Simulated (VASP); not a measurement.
# SiO2 (I-42d) in VASP: further runs, part 2 of 3

VASP 6.6.1. Earlier steps stand in the parts before.

## Step 3: Single point, PBE (volume scaled by 1.06, then relaxed in part)

Contents of INCAR:

```
SYSTEM = SiO2
  PREC = Accurate
  ENCUT = 520
  EDIFF = 1E-7
  ISMEAR = 0
  SIGMA = 0.02
  LREAL = .False.
  LASPH = .True.
  NELM = 100
  ALGO = Normal
  ISIF = 2
  LWAVE = .False.
  LCHARG = .True.
  GGA = PE
  LELF = .True.
  LVHAR = .True.
  NBANDS = 25
```

Contents of KPOINTS:

```
Automatic mesh
0
Gamma
  6 6 6
  0 0 0
```

Contents of POSCAR:

```
SiO2
1.0
   -2.5786418459      2.5786418459      3.7164609192
    2.5786418459     -2.5786418459      3.7164609192
    2.5786418459      2.5786418459     -3.7164609192
Si O
2 4
Direct
    0.0000000000      0.0000000000      0.0000000000
    0.7500000000      0.2500000000      0.5000000000
    0.9417960381      0.6250000000      0.8167960381
    0.3750000000      0.1917960381      0.3167960381
    0.8082039619      0.1250000000      0.1832039619
    0.8750000000      0.0582039619      0.6832039619
```

Potentials or basis: VASP PAW PBE potentials, release 64 (Si, O).

On the command line:

```sh
$ cat potpaw_PBE.64/Si/POTCAR potpaw_PBE.64/O/POTCAR > POTCAR
$ mpirun -np 1 vasp_std > vasp.out
```

OUTCAR:

```text
SYSTEM = SiO2
   PREC = Accurate
   ENCUT = 520
   EDIFF = 1E-7
   ISMEAR = 0
   LREAL = .False.
   LASPH = .True.
   NELM = 100
   ISIF = 2
   GGA = PE

 ion  position               nearest neighbor table
   1  0.000  0.000  0.000-   3 1.63   4 1.63   5 1.63   6 1.63
   2  0.750  0.250  0.500-   3 1.63   4 1.63   5 1.63   6 1.63
   3  0.942  0.625  0.817-   1 1.63   2 1.63
   4  0.375  0.192  0.317-   1 1.63   2 1.63
   5  0.808  0.125  0.183-   1 1.63   2 1.63
   6  0.875  0.058  0.683-   1 1.63   2 1.63

  LATTYP: Found a body centered tetragonal cell.
 ALAT       =     5.1572836918
 C/A-ratio  =     1.4412474245

  Lattice vectors:

 A1 = (  -2.5786418459,   2.5786418459,   3.7164609192)
 A2 = (   2.5786418459,  -2.5786418459,   3.7164609192)
 A3 = (   2.5786418459,   2.5786418459,  -3.7164609192)

Analysis of symmetry for initial positions (statically):
=====================================================================
 Subroutine PRICEL returns:
 Original cell was already a primitive cell.
[... 181 lines left out ...]

 val. band max:       -0.8766630925   @ k =   0.0000   0.0000   0.0000
 cond. band min:       4.6548225038   @ k =   0.0000   0.0000   0.0000
 fundamental gap:      5.5314855963
 Fermi energy:        -0.7592444007

 k-point     1 :       0.0000    0.0000    0.0000
  band No.  band energies     occupation
      1     -20.0307      2.00000
      2     -18.0693      2.00000
      3     -18.0693      2.00000
      4     -18.0372      2.00000
      5     -10.4461      2.00000
      6      -6.5243      2.00000
[... 661 lines left out ...]
     24      11.5443      0.00000
     25      12.1653      0.00000

 [... further k-points ...]

------------------------ aborting loop because EDIFF is reached ----------------------------------------

  FORCE on cell =-STRESS in cart. coord.  units (eV):
  Direction    XX          YY          ZZ          XY          YZ          ZX
  --------------------------------------------------------------------------------------
  -------------------------------------------------------------------------------------
  Total       -0.7704532     -0.7704532     -0.7833145      0.0000000      0.0000000      0.0000000
  in kB      -12.4877796    -12.4877796    -12.6962407      0.0000000      0.0000000      0.0000000
  external PRESSURE =     -12.5572666 kB  Pullay stress =       0.0000000 kB

 VOLUME and BASIS-vectors are now :
 -----------------------------------------------------------------------------
  energy-cutoff  :      520.00
  volume of cell :       98.85
      direct lattice vectors                 reciprocal lattice vectors
    -2.578641846  2.578641846  3.716460919     0.000000000  0.193900522  0.134536596
     2.578641846 -2.578641846  3.716460919     0.193900522  0.000000000  0.134536596
     2.578641846  2.578641846 -3.716460919     0.193900522  0.193900522  0.000000000

 POSITION                                       TOTAL-FORCE (eV/Angst)
 -----------------------------------------------------------------------------------
      0.00000      0.00000      0.00000        -0.000000      0.000000     -0.000000
      0.00000      2.57864      1.85823        -0.000000      0.000000      0.000000
      1.28932      2.92313      2.78735        -0.000000     -0.004884      0.000000
      0.34449      1.28932      0.92912        -0.004884      0.000000      0.000000
     -1.28932      2.23416      2.78735        -0.000000      0.004884     -0.000000
     -0.34449      3.86796      0.92912         0.004884      0.000000     -0.000000
 -----------------------------------------------------------------------------------
    total drift:                                0.000004      0.000004      0.000004

  FREE ENERGIE OF THE ION-ELECTRON SYSTEM (eV)
  ---------------------------------------------------
  free  energy   TOTEN  =       -47.4802834131 eV

  energy  without entropy=      -47.4802834131  energy(sigma->0) =      -47.48028341
```

OSZICAR:

```text
N       E                     dE             d eps       ncg     rms          rms(c)
DAV:   1     0.187617014777E+03    0.18762E+03   -0.15910E+04  1500   0.113E+03
DAV:   2    -0.401941696282E+02   -0.22781E+03   -0.21646E+03  2064   0.271E+02
DAV:   3    -0.538858556803E+02   -0.13692E+02   -0.13623E+02  2005   0.691E+01
DAV:   4    -0.540313200760E+02   -0.14546E+00   -0.14539E+00  1806   0.812E+00
DAV:   5    -0.540332178955E+02   -0.18978E-02   -0.18972E-02  1982   0.919E-01    0.204E+01
DAV:   6    -0.474755085013E+02    0.65577E+01   -0.20956E+01  1830   0.287E+01    0.987E+00
DAV:   7    -0.474876215499E+02   -0.12113E-01   -0.77463E-01  1962   0.457E+00    0.349E+00
DAV:   8    -0.474758510818E+02    0.11770E-01   -0.36986E-02  1934   0.158E+00    0.137E+00
DAV:   9    -0.474786549762E+02   -0.28039E-02   -0.23789E-02  1928   0.110E+00    0.298E-01
DAV:  10    -0.474803388867E+02   -0.16839E-02   -0.18060E-03  1593   0.256E-01    0.814E-02
DAV:  11    -0.474802789329E+02    0.59954E-04   -0.55334E-04  1799   0.162E-01    0.302E-02
DAV:  12    -0.474802821735E+02   -0.32406E-05   -0.21672E-05  1845   0.340E-02    0.154E-02
DAV:  13    -0.474802833565E+02   -0.11830E-05   -0.18819E-06  1863   0.103E-02    0.244E-03
DAV:  14    -0.474802834131E+02   -0.56548E-07   -0.25930E-07  1653   0.327E-03
   1 F= -.47480283E+02 E0= -.47480283E+02  d E =-.112136E-18
```

Wall time 38 s (1 thread of Intel Xeon 6975P-C (Granite Rapids), shared host); peak memory 0.24 GiB.

What came out:

- Free energy: -47.4803 eV
- Pressure: -1.3 GPa
- Largest force: 0.005 eV/Å
- Band gap on the k mesh: 5.53 eV, direct

Forces on the atoms (eV/Å):
```
Si   0.000  0.000  0.000
Si   0.000  0.000  0.000
O    0.000 -0.005  0.000
O   -0.005  0.000  0.000
O    0.000  0.005  0.000
O    0.005  0.000  0.000
```

Caveat: the cell differs from its parent crystal (volume scaled by 1.06, then relaxed in part).

## Step 4: Single point, PBE (volume scaled by 1.10, then relaxed in part)

Contents of INCAR:

```
PREC = Accurate
ENCUT = 520
EDIFF = 1E-6
ISMEAR = 0
SIGMA = 0.02
LREAL = False
LASPH = True
NELM = 100
ALGO = Normal
ISIF = 2
LWAVE = False
LCHARG = False
GGA = PE
NBANDS = 25
```

Contents of KPOINTS:

```
Automatic mesh
0
Gamma
  6 6 6
```

Contents of POSCAR:

```
SiO2
1.0
   -2.6194092298      2.6194092298      3.7375906565
    2.6194092298     -2.6194092298      3.7375906565
    2.6194092298      2.6194092298     -3.7375906565
Si O
2 4
Direct
    0.0000000000      0.0000000000      0.0000000000
    0.7500000000      0.2500000000      0.5000000000
    0.9203757054      0.6250000000      0.7953757054
    0.3750000000      0.1703757054      0.2953757054
    0.8296242946      0.1250000000      0.2046242946
    0.8750000000      0.0796242946      0.7046242946
```

On the command line:

```sh
$ cat potpaw_PBE.64/Si/POTCAR potpaw_PBE.64/O/POTCAR > POTCAR
$ mpirun -np 1 vasp_std > vasp.out
```

Wall time 32 s (1 thread of Intel Xeon 6975P-C (Granite Rapids), shared host); peak memory 0.25 GiB.

The run converged. Its results:

```yaml
Free_energy: -47.4477 eV
Pressure: -2.1 GPa
Largest_force: 0.006 eV/Å
Band_gap_on_the_k_mesh: 5.40 eV, direct
```

Forces on the atoms (eV/Å):
```
Si   0.000  0.000  0.000
Si   0.000  0.000  0.000
O    0.000 -0.006  0.000
O   -0.006  0.000  0.000
O    0.000  0.006  0.000
O    0.006  0.000  0.000
```

Levels at points of the mesh, in eV from the valence-band top:
| k point | band 13 | band 14 | band 15 | band 16 | band 17 | band 18 | band 19 | band 20 |
| --- | --- | --- | --- | --- | --- | --- | --- | --- |
| (0.00, 0.00, 0.00) | -1.86 | -0.20 | 0.00 | 0.00 | 5.40 | 8.58 | 8.80 | 8.95 |
| (0.50, 0.00, 0.00) | -1.77 | -0.91 | -0.82 | -0.04 | 7.44 | 8.25 | 8.81 | 9.96 |
| (0.50, 0.50, 0.00) | -1.25 | -1.25 | -0.55 | -0.55 | 8.33 | 8.33 | 10.06 | 10.06 |
| (0.50, 0.50, 0.50) | -1.37 | -1.37 | -0.55 | -0.55 | 8.30 | 8.30 | 10.40 | 10.40 |

Caveat: the cell differs from its parent crystal (volume scaled by 1.10, then relaxed in part). A k mesh can miss the band edges.

## Step 5: Single point, PBE

This run uses another cell than the first one, of 15.54 Å³/atom, 0.971 times its volume.

Contents of INCAR:

```
SYSTEM = SiO2
PREC = Accurate ; ENCUT = 520
EDIFF = 1E-7 ; ISMEAR = 0
SIGMA = 0.02 ; LREAL = .FALSE.
LASPH = .TRUE. ; NELM = 100
ALGO = Normal ; ISIF = 2
LWAVE = .FALSE. ; LCHARG = .TRUE.
GGA = PE ; LELF = .TRUE.
LVHAR = .TRUE. ; NBANDS = 25
```

Contents of KPOINTS:

```
Automatic mesh
0
G
  8 8 8
  0 0 0
```

Contents of POSCAR:

```
SiO2
1.0
   -2.5137467048      2.5137467048      3.6894593404
    2.5137467048     -2.5137467048      3.6894593404
    2.5137467048      2.5137467048     -3.6894593404
Si O
2 4
Direct
    0.0000000000      0.0000000000      0.0000000000
    0.7500000000      0.2500000000      0.5000000000
    0.9668890694      0.6250000000      0.8418890694
    0.3750000000      0.2168890694      0.3418890694
    0.7831109306      0.1250000000      0.1581109306
    0.8750000000      0.0331109306      0.6581109306
```

On the command line:

```sh
$ cat potpaw_PBE.64/Si/POTCAR potpaw_PBE.64/O/POTCAR > POTCAR
$ mpirun -np 1 vasp_std > vasp.out
```

It took 66 s on 1 thread of Intel Xeon 6975P-C (Granite Rapids), shared host; peak memory 0.28 GiB.

The run converged. Its results:

```yaml
Free_energy: -47.4924 eV
Pressure: 0.1 GPa
Largest_force: 0.005 eV/Å
Band_gap_on_the_k_mesh: 5.73 eV, direct
```

Forces on the atoms (eV/Å):
```
Si   0.000  0.000  0.000
Si   0.000  0.000  0.000
O    0.000 -0.005  0.000
O   -0.005  0.000  0.000
O    0.000  0.005  0.000
O    0.005  0.000  0.000
```

Levels at points of the mesh, in eV from the valence-band top:
```csv
k point,band 12,band 13,band 14,band 15,band 16,band 17,band 18,band 19,band 20,band 21
"(0.00, 0.00, 0.00)",-1.60,-1.55,-0.65,0.00,0.00,5.73,8.71,10.21,10.26,10.26
"(0.50, 0.00, 0.00)",-1.61,-1.48,-0.79,-0.52,-0.13,7.93,8.82,9.57,10.01,10.56
"(0.50, 0.50, 0.00)",-2.05,-0.98,-0.98,-0.36,-0.36,8.90,8.90,10.02,10.02,10.95
"(0.50, 0.50, 0.50)",-2.06,-1.43,-1.43,-0.34,-0.34,8.72,8.72,10.19,10.19,11.30
```

A k mesh can miss the band edges. A hybrid or GW would open this gap; PBE tends to underestimate it.

[end of part 2 of 3]
